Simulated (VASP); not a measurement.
# HfH3F (R3m) in VASP: single point with r2SCAN

Aim: the single point of HfH3F with r2SCAN.

All numbers are computed with VASP 6.6.1; they aren't measurements. Logs are shortened: lines on timing, memory, paths and dates and some standing lists are left out, and cuts for length are marked.

### Step 1. The cell of the first run

It takes space group R3m (No. 160, trigonal). Conventional cell: a = 5.529 Å, b = 5.529 Å, c = 5.695 Å, α = 90.00°, β = 90.00°, γ = 120.00°. Hf (site symmetry 3m) has 6 H at 1.93 to 2.03 Å and 1 F at 1.95 Å within 2.6 Å. Within 2.6 Å of H (site symmetry m) lie 2 Hf at 1.93 to 2.03 Å and 6 H at 2.23 to 2.54 Å and 2 F at 2.49 to 2.54 Å. F (site symmetry 3m) has 1 Hf at 1.95 Å and 6 H at 2.49 to 2.54 Å within 2.6 Å.

### Step 2. Single point, r2SCAN

File POSCAR:

```
HfH3F
1.0
    2.7642627779      1.5959478589      1.8984215089
   -2.7642627779      1.5959478589      1.8984215089
    0.0000000000     -3.1918957179      1.8984215089
Hf H F
1 3 1
Direct
    0.5964170171      0.5964170171      0.5964170171
    0.0529115367      0.4563455250      0.4563455250
    0.4563455250      0.0529115367      0.4563455250
    0.4563455250      0.4563455250      0.0529115367
    0.9379430496      0.9379430496      0.9379430496
```

File INCAR.step1:

```
SYSTEM = HfH3F
PREC     = Accurate       ! precision mode
ENCUT    = 660            ! plane-wave cutoff, eV
ISMEAR   = 0              ! smearing method
SIGMA    = 0.02           ! smearing width, eV
LREAL    = .False.        ! projectors in reciprocal space
LASPH    = .True.         ! aspherical terms in the spheres
NELM     = 120            ! most SCF steps
NBANDS   = 18             ! bands
GGA      = PE             ! functional
ALGO     = Normal         ! electronic algorithm
EDIFF    = 1E-5           ! SCF threshold, eV
LWAVE    = .True.         ! write WAVECAR
LCHARG   = .False.        ! write CHGCAR
GGA_COMPAT= .False.
```

File INCAR.step2:

```
SYSTEM = HfH3F
PREC     = Accurate       ! precision mode
ENCUT    = 660            ! plane-wave cutoff, eV
EDIFF    = 1E-6           ! SCF threshold, eV
ISMEAR   = 0              ! smearing method
SIGMA    = 0.02           ! smearing width, eV
LREAL    = .False.        ! projectors in reciprocal space
LASPH    = .True.         ! aspherical terms in the spheres
NELM     = 120            ! most SCF steps
ALGO     = Normal         ! electronic algorithm
ISIF     = 2              ! what is computed and relaxed
LWAVE    = .False.        ! write WAVECAR
LCHARG   = .True.         ! write CHGCAR
METAGGA  = R2SCAN         ! meta-GGA
LMIXTAU  = .True.       
LELF     = .True.         ! ELF
LVHAR    = .True.       
NBANDS   = 18             ! bands
ISTART   = 1            
GGA_COMPAT= .False.
```

File KPOINTS:

```
regular mesh
0
Gamma
  6 6 6
  0 0 0
```

Potentials or basis: VASP PAW PBE potentials, release 64 (Hf_pv, H, F).

The run is started by

```console
$ cat potpaw_PBE.64/Hf_pv/POTCAR potpaw_PBE.64/H/POTCAR potpaw_PBE.64/F/POTCAR > POTCAR
$ cp INCAR.step1 INCAR
$ mpirun -np 1 vasp_std > vasp.out
$ cp INCAR.step2 INCAR
$ mpirun -np 1 vasp_std > vasp.out
```

OUTCAR:

```text
SYSTEM = HfH3F
   PREC = Accurate
   ENCUT = 660
   EDIFF = 1E-6
   ISMEAR = 0
   LREAL = .False.
   LASPH = .True.
   NELM = 120
   ISIF = 2
   METAGGA = R2SCAN
   ISTART = 1

 ion  position               nearest neighbor table
   1  0.596  0.596  0.596-   2 1.93   3 1.93   4 1.93   5 1.95   3 2.03   2 2.03   4 2.03
   2  0.053  0.456  0.456-   1 1.93   1 2.03
   3  0.456  0.053  0.456-   1 1.93   1 2.03
   4  0.456  0.456  0.053-   1 1.93   1 2.03
   5  0.938  0.938  0.938-   1 1.95

  LATTYP: Found a trigonal (rhomboedric) cell.
 ALAT       =     3.7137854676
 COS(alpha) =    -0.1080389381

  Lattice vectors:

 A1 = (   2.7642627779,   1.5959478589,   1.8984215089)
 A2 = (  -2.7642627779,   1.5959478589,   1.8984215089)
 A3 = (   0.0000000000,  -3.1918957179,   1.8984215089)

Analysis of symmetry for initial positions (statically):
=====================================================================
 Subroutine PRICEL returns:
 Original cell was already a primitive cell.

 Routine SETGRP: Setting up the symmetry group for a
 trigonal (rhombohedral) supercell.

 Subroutine GETGRP returns: Found  6 space group operations
 (whereof  6 operations were pure point group operations)
 out of a pool of 12 trial point group operations.

The static configuration has the point symmetry C_3v.

Analysis of symmetry for dynamics (positions and initial velocities):
=====================================================================
 Subroutine PRICEL returns:
 Original cell was already a primitive cell.

 Routine SETGRP: Setting up the symmetry group for a
 trigonal (rhombohedral) supercell.

 Subroutine GETGRP returns: Found  6 space group operations
 (whereof  6 operations were pure point group operations)
 out of a pool of 12 trial point group operations.

The dynamic configuration has the point symmetry C_3v.

 Subroutine INISYM returns: Found  6 space group operations
 (whereof  6 operations are pure point group operations),
 and found     1 'primitive' translations

----------------------------------------------------------------------------------------

                                     Primitive cell

  volume of cell :      50.2507

  direct lattice vectors                    reciprocal lattice vectors
     2.764262778  1.595947859  1.898421509     0.180880054  0.104431148  0.175584469
    -2.764262778  1.595947859  1.898421509    -0.180880054  0.104431148  0.175584469
     0.000000000 -3.191895718  1.898421509     0.000000000 -0.208862296  0.175584469

  length of vectors
     3.713785468  3.713785468  3.713785468     0.272861438  0.272861438  0.272861438

  position of ions in fractional coordinates (direct lattice)
     0.596417017  0.596417017  0.596417017
     0.052911537  0.456345525  0.456345525
     0.456345525  0.052911537  0.456345525
     0.456345525  0.456345525  0.052911537
     0.937943050  0.937943050  0.937943050

  ion indices of the primitive-cell ions
   primitive index   ion index
                 1           1
                 2           2
                 3           3
                 4           4
                 5           5

----------------------------------------------------------------------------------------

 KPOINTS: regular mesh

Automatic generation of k-mesh.
 Grid dimensions read from file:
 generate k-points for:    6    6    6

 Generating k-lattice:

  Cartesian coordinates                     Fractional coordinates (reciprocal lattice)
     0.030146676  0.017405191  0.029264078     0.166666667  0.000000000  0.000000000
    -0.030146676  0.017405191  0.029264078     0.000000000  0.166666667  0.000000000
     0.000000000 -0.034810383  0.029264078     0.000000000  0.000000000  0.166666667

  Length of vectors
     0.045476906  0.045476906  0.045476906

  Shift w.r.t. Gamma in fractional coordinates (k-lattice)
     0.000000000  0.000000000  0.000000000

 Subroutine IBZKPT returns following result:
 ===========================================

 Found     32 irreducible k-points:

 Following reciprocal coordinates:
            Coordinates               Weight
  0.000000  0.000000  0.000000      1.000000
  0.166667  0.000000 -0.000000      6.000000
  0.333333  0.000000 -0.000000      6.000000
  0.500000  0.000000 -0.000000      3.000000
  0.166667  0.166667 -0.000000      6.000000
  0.333333  0.166667 -0.000000     12.000000
[... 16 lines left out ...]
  0.500000  0.500000  0.166667      6.000000
 -0.333333  0.500000  0.166667     12.000000
 [... further k-points ...]
   k-points           NKPTS =     32   k-points in BZ     NKDIM =     32   number of bands    NBANDS=     18
   number of dos      NEDOS =    301   number of ions     NIONS =      5
   total plane-waves  NPLWV =  32768
   dimension x,y,z NGX =    32 NGY =   32 NGZ =   32
   dimension x,y,z NGXF=    64 NGYF=   64 NGZF=   64
   ions per type =               1   3   1
   NGX,Y,Z   is equivalent  to a cutoff of  14.32, 14.32, 14.32 a.u.
   NGXF,Y,Z  is equivalent  to a cutoff of  28.65, 28.65, 28.65 a.u.
 SYSTEM =  HfH3F
   PREC   = accura    normal or accurate (medium, high low for compatibility)
   ISTART =      1    job   : 0-new  1-cont  2-samecut
   ICHARG =      0    charge: 1-file 2-atom 10-const
   ISPIN  =      1    spin polarized calculation?
   LNONCOLLINEAR =      F non collinear calculations
   LSORBIT =      F    spin-orbit coupling
   LASPH  =      T    aspherical Exc in radial PAW
   ENCUT  =  660.0 eV  48.51 Ry    6.96 a.u.   7.78  7.78  7.78*2*pi/ulx,y,z
   NELM   =    120;   NELMIN=  2; NELMDL=  0     # of ELM steps
   EDIFF  = 0.1E-05   stopping-criterion for ELM
   LREAL  =      F    real-space projection
   EDIFFG = 0.1E-04   stopping-criterion for IOM
   NSW    =      0    number of steps for IOM
   IBRION =     -1    ionic relax: 0-MD 1-quasi-New 2-CG
   NFREE  =      0    steps in history (QN), initial steepest desc. (CG)
   ISIF   =      2    stress and relaxation
   ISYM   =      2    0-nonsym 1-usesym 2-fastsym
   POTIM  = 0.5000    time-step for ionic-motion
   TEBEG  =    0.0;   TEEND  =   0.0 temperature during run
   PSTRESS=    0.0 pullay stress
   NELECT =      20.0000    total number of electrons
   NUPDOWN=      -1.0000    fix difference up-down
   EMIN   =  10.00;   EMAX   =-10.00  energy-range for DOS
   EFERMI =   0.00;   METHOD = LEGACY
   ISMEAR =     0;   SIGMA  =   0.02  broadening in eV -4-tet -1-fermi 0-gaus
   EFERMI_NEDOS =   21; number of points for ismear=-14 and -15
   IALGO  =     38    algorithm
   IMIX   =      4    mixing-type and parameters
     AMIX     =   0.40;   BMIX     =  1.00
     AMIX_MAG =   1.60;   BMIX_MAG =  1.00
  volume/ion in A,a.u.               =      10.05        67.82
  Fermi-wavevector in a.u.,A,eV,Ry     =   1.204215  2.275637 19.730282  1.450135
  Thomas-Fermi vector in A             =   2.339947
   LORBIT       =      0    0 simple, 1 ext, 2 COOP (PROOUT), +10 PAW based schemes
   METAGGA = R2SCAN    functional components
   LHFCALC =     F    Hartree Fock is set to
   AEXX    =    0.0000 exact exchange contribution
   IVDW    =     0    specifies the selected vdW correction
   LEPSILON=     F    determine dielectric tensor
   LRPA    =     F    only Hartree local field effects (RPA)
 non-spin polarized calculation
 Gauss-broadening in eV      SIGMA  =   0.02
  energy-cutoff  :      660.00
  volume of cell :       50.25
 maximum number of plane-waves:      1976
   NGX = 15   NGY = 15   NGZ = 15

 number of electron      19.9999997 magnetization

 Free energy of the ion-electron system (eV)
  ---------------------------------------------------
  ext. energy  EPLUGINS =         0.00000000
  ---------------------------------------------------
  free energy    TOTEN  =       -63.89771794 eV

  energy without entropy =      -63.89771794  energy(sigma->0) =      -63.89771794

 E-fermi :  -0.8982     XC(G=0): -10.0970

 val. band max:       -1.1189415653   @ k =   0.5000   0.5000   0.0000
 cond. band min:       3.0222913513   @ k =   0.5000   0.5000   0.0000
 fundamental gap:      4.1412329166
 Fermi energy:        -0.8982386207

 k-point     1 :       0.0000    0.0000    0.0000
  band No.  band energies     occupation
      1     -31.2514      2.00000
      2     -31.0177      2.00000
      3     -31.0177      2.00000
      4     -23.5728      2.00000
      5      -5.7310      2.00000
      6      -4.5651      2.00000
[... 10 lines left out ...]
     17      13.1369      0.00000
     18      13.1369      0.00000

 k-point     2 :       0.1667    0.0000   -0.0000
  band No.  band energies     occupation
      1     -31.2593      2.00000
      2     -31.0359      2.00000
      3     -31.0163      2.00000
      4     -23.5607      2.00000
      5      -5.8566      2.00000
      6      -4.4707      2.00000
[... 10 lines left out ...]
     17      12.3707      0.00000
     18      12.4675      0.00000

 k-point     3 :       0.3333    0.0000   -0.0000
  band No.  band energies     occupation
      1     -31.2817      2.00000
      2     -31.0651      2.00000
      3     -31.0135      2.00000
      4     -23.5373      2.00000
      5      -6.0563      2.00000
      6      -4.5175      2.00000
[... 10 lines left out ...]
     17      11.2858      0.00000
     18      12.3606      0.00000

 k-point     4 :       0.5000    0.0000   -0.0000
  band No.  band energies     occupation
      1     -31.2963      2.00000
      2     -31.0761      2.00000
      3     -31.0121      2.00000
      4     -23.5258      2.00000
      5      -6.1377      2.00000
      6      -4.5726      2.00000
[... 375 lines left out ...]
      4     -23.5312      2.00000
      5      -5.7152      2.00000
      6      -4.5731      2.00000
[... 10 lines left out ...]
     17      12.1594      0.00000
     18      12.3675      0.00000

 k-point    23 :       0.5000    0.5000    0.1667
  band No.  band energies     occupation
      1     -31.3062      2.00000
      2     -31.1262      2.00000
      3     -31.0577      2.00000
      4     -23.5227      2.00000
      5      -4.8483      2.00000
      6      -4.6043      2.00000
[... 10 lines left out ...]
     17      12.2445      0.00000
     18      12.3972      0.00000

 k-point    24 :      -0.3333    0.5000    0.1667
  band No.  band energies     occupation
      1     -31.3014      2.00000
      2     -31.1121      2.00000
      3     -31.0556      2.00000
      4     -23.5207      2.00000
      5      -5.3031      2.00000
      6      -4.6462      2.00000
[... 10 lines left out ...]
     17      11.8385      0.00000
     18      12.5011      0.00000

 [... further k-points ...]

------------------------ aborting loop because EDIFF is reached ----------------------------------------

  FORCE on cell =-STRESS in cart. coord.  units (eV):
  Direction    XX          YY          ZZ          XY          YZ          ZX
  --------------------------------------------------------------------------------------
  -------------------------------------------------------------------------------------
  Total       -0.9803657     -0.9803657     -1.6669989      0.0000000      0.0000000      0.0000000
  in kB      -31.2576814    -31.2576814    -53.1500854      0.0000000      0.0000000      0.0000000
  external PRESSURE =     -38.5551494 kB  Pullay stress =       0.0000000 kB

 VOLUME and BASIS-vectors are now :
 -----------------------------------------------------------------------------
  energy-cutoff  :      660.00
  volume of cell :       50.25
      direct lattice vectors                 reciprocal lattice vectors
     2.764262778  1.595947859  1.898421509     0.180880054  0.104431148  0.175584469
    -2.764262778  1.595947859  1.898421509    -0.180880054  0.104431148  0.175584469
     0.000000000 -3.191895718  1.898421509     0.000000000 -0.208862296  0.175584469

 POSITION                                       TOTAL-FORCE (eV/Angst)
 -----------------------------------------------------------------------------------
      0.00000     -0.00000      3.39675         0.000000     -0.000000      0.183727
     -1.11520     -0.64386      1.83312        -0.081046     -0.046792      0.072353
      1.11520     -0.64386      1.83312         0.081046     -0.046792      0.072353
      0.00000      1.28772      1.83312         0.000000      0.093584      0.072353
      0.00000     -0.00000      5.34183         0.000000      0.000000     -0.400786
 -----------------------------------------------------------------------------------
    total drift:                               -0.000000     -0.000000      0.000526

  FREE ENERGIE OF THE ION-ELECTRON SYSTEM (eV)
  ---------------------------------------------------
  free  energy   TOTEN  =       -63.8977179411 eV

  energy  without entropy=      -63.8977179411  energy(sigma->0) =      -63.89771794
```

Run time: 3 min. Hardware: 1 thread of Intel Xeon 8481C, shared host; peak memory 0.21 GiB.

What came out:

```yaml
Free_energy: -63.8977 eV
Pressure: -3.9 GPa
Largest_force: 0.401 eV/Å
Band_gap_on_the_k_mesh: 4.14 eV
```

Forces on the atoms (eV/Å):
```
Hf   0.000  0.000  0.184
H   -0.081 -0.047  0.072
H    0.081 -0.047  0.072
H    0.000  0.094  0.072
F    0.000  0.000 -0.401
```

Stress tensor (GPa, compression positive):
```
-3.13  0.00  0.00
 0.00 -3.13  0.00
 0.00  0.00 -5.32
```

Levels at points of the mesh, in eV from the valence-band top:
```csv
k point,band 7,band 8,band 9,band 10,band 11,band 12,band 13,band 14
"(0.00, 0.00, 0.00)",-3.28,-3.28,-0.61,-0.61,5.94,5.94,6.25,9.15
"(0.50, 0.00, 0.00)",-3.14,-1.40,-0.71,-0.57,4.82,5.86,6.52,7.96
"(0.50, 0.50, 0.00)",-3.17,-2.18,-0.48,0.00,4.14,5.82,6.67,6.83
"(0.50, 0.50, 0.50)",-3.36,-0.43,-0.43,-0.23,5.15,5.15,6.76,6.76
```

Caveat: the cell stands under tension; the PAW data sets were made with another functional, which shifts forces and pressure a little; spin-orbit coupling is left out, which moves the levels of the heavy elements. A k mesh can miss the band edges.
